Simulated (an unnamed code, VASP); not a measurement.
One calculation of ZrS2, two programs

INCAR

```
SYSTEM = ZrS2
PREC = Accurate ; ENCUT = 500
EDIFF = 1E-6 ; ISMEAR = 0
SIGMA = 0.01 ; LREAL = .FALSE.
LASPH = .TRUE. ; NELM = 120
ALGO = Normal ; ISIF = 2
LWAVE = .FALSE. ; LCHARG = .TRUE.
GGA = PE ; LELF = .TRUE.
LVHAR = .TRUE. ; NBANDS = 19
GGA_COMPAT = .FALSE.
```

Contents of KPOINTS:

```
regular mesh
0
G
  4 4 2
  0 0 0
```

POSCAR

```
ZrS2
1.0
    3.6878200000     -0.0533000000      0.0284500000
   -1.8900700000      3.2785600000      0.0128400000
    0.0465500000      0.0511400000      5.9962200000
Zr S
1 2
Direct
    0.9533600000      0.9805300000      0.9904000000
    0.7143700000      0.3586300000      0.7771400000
    0.3591545170      0.6426974708      0.2477887020
```

Input for the unnamed code:

```yaml
crystal:
  lattice:
    - [3.68782, -0.0533, 0.02845]
    - [-1.89007, 3.27856, 0.01284]
    - [0.04655, 0.05114, 5.99622]
  atoms:
    - { symbol: Zr, position: [0.95336, 0.98053, 0.9904] }
    - { symbol: S, position: [0.71437, 0.35863, 0.77714] }
    - { symbol: S, position: [0.35915451699878004, 0.6426974707595817, 0.24778870204342598] }
basis:
  ecutwfc: 540.0
  xc_grid: 2
kpoints:
  mp_grid:
    grid: [4, 4, 2]
hamiltonian:
  xc: pbe
scf:
  convergence:
    dr2_threshold: 1.0e-09
  occupations:
    method: fixed
output:
  forces: true
  stress: true
```

Alike in both runs: task single point; functional PBE; k mesh 4 × 4 × 2; no spin polarisation.

|  | VASP | unnamed code |
| --- | --- | --- |
| version | VASP 6.6.1 | unnamed code |
| potentials or method | VASP PAW PBE potentials, release 64 (Zr_sv, S), cutoff 500 eV | plane waves, PAW |
| occupations | gaussian, width 0.01 eV | fixed |
| valence electrons in the cell | 24 | 24 |

```tsv
	VASP	unnamed code	unnamed code less VASP
pressure (GPa)	3.1	3.1	+0.03
traceless stress, the component that is largest in VASP (GPa)	1.23	1.20	-0.025
rms of the force components (eV/Å)	0.808	0.806	-0.0024
```

Atom by atom the forces differ by 0.004 eV/Å (rms over components). The unnamed code's warnings: stress scf threshold loose.

The k mesh is coarse, so the values compare programs but aren't converged.
